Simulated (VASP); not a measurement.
Here is a VASP 6.6.1 calculation.

INCAR

```
ALGO = Normal ; EDIFF = 1E-7
ENCUT = 520 ; GGA = PS
ISIF = 2 ; ISMEAR = -1
LASPH = True ; LCHARG = False
LREAL = False ; LWAVE = False
NBANDS = 34 ; NELM = 80
PREC = Accurate ; SIGMA = 0.1
```

File KPOINTS:

```
k-points
0
Gamma
  5 5 5
```

File POSCAR:

```
ScRu3
1.0
    3.9384400000      0.0000000000      0.0000000000
    0.0000000000      3.9384400000      0.0000000000
    0.0000000000      0.0000000000      3.9384400000
Sc Ru
1 3
Direct
    0.0096489507     -0.0096489507      0.0096489507
    0.0092991648      0.4904290577      0.5095709423
    0.5095709423     -0.0092991648      0.5095709423
    0.5095709423      0.4904290577      0.0092991648
```

Potentials or basis: VASP PAW PBE potentials, release 64 (Sc_sv, Ru_pv).

Run with:

```bash
$ cat potpaw_PBE.64/Sc_sv/POTCAR potpaw_PBE.64/Ru_pv/POTCAR > POTCAR
$ mpirun -np 1 vasp_std > vasp.out
```

(1) What does it give for the band gap on the k mesh?

(2) Predict the pressure.

## Answers

(1) zero (an odd number of electrons rules out a gap without spin polarisation).

(2) -9.2 GPa.

Caveat: the cell stands under tension; the PAW data sets were made with another functional, which shifts forces and pressure a little.

Cost: the PBEsol single point behind this (4 atoms in its input) took 82 s on one MPI rank of AMD EPYC 7R13. The host was shared with other jobs.
